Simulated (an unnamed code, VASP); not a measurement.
**Al: VASP beside the unnamed code**

```
Al
1.0
     2.99257    0.00000    0.00000
    -1.49629    2.59164    0.00000
     0.00000    0.00000    4.75325
Al
2
Cartesian
  1.4963 0.8639 3.5649
  0.0000 1.7278 1.1883
```

Change from the starting cell: strain +0.050 along x and y, +0.025 along z, atoms carried along.

Alike in both runs: task single point; functional PBEsol; k mesh 24 × 24 × 14; occupations gaussian, width 0.15 eV; no spin polarisation.

|  | VASP | unnamed code |
| --- | --- | --- |
| version | VASP 6.6.1 | unnamed code |
| potentials or method | VASP PAW PBE potentials, release 64 (Al) | scalar-relativistic, plane waves, PAW |
| plane-wave cutoff (eV) | 520 | 420 |
| valence electrons in the cell | 6 | 6 |

|  | VASP | unnamed code | unnamed code less VASP |
| --- | --- | --- | --- |
| gap on the k mesh at the Fermi level (eV) | none | none | - |
| pressure (GPa) | -7.2 | -7.2 | -0.03 |
| traceless stress, the component that is largest in VASP (GPa) | 0.95 | 0.94 | -0.006 |

VASP's potentials were made for PBE, not for PBEsol. A gap of «none» marks a metal or a gap that the smearing closes. With one functional, cell and mesh, what is left measures potentials, basis and numerics.

How long it took:

|  | VASP | unnamed code |
| --- | --- | --- |
| wall time | not given | 7.1 s |
| run on | 1 core | 2 threads |
| processor | AMD EPYC 7R43 (Zen 3) | AMD EPYC (Zen 3) |
| launch command | `mpirun -np 1 vasp_std > vasp.out` | `dft run input.yaml --threads 2 --pin off --max-ram 5120MiB --backend cpu --events-out ev --progress --plain --runs-dir out` |

Each time is that of a single run on a shared host, so it is rough. A time includes anything else that the run computed. The unnamed code was a development build. These times show the scale of the cost.
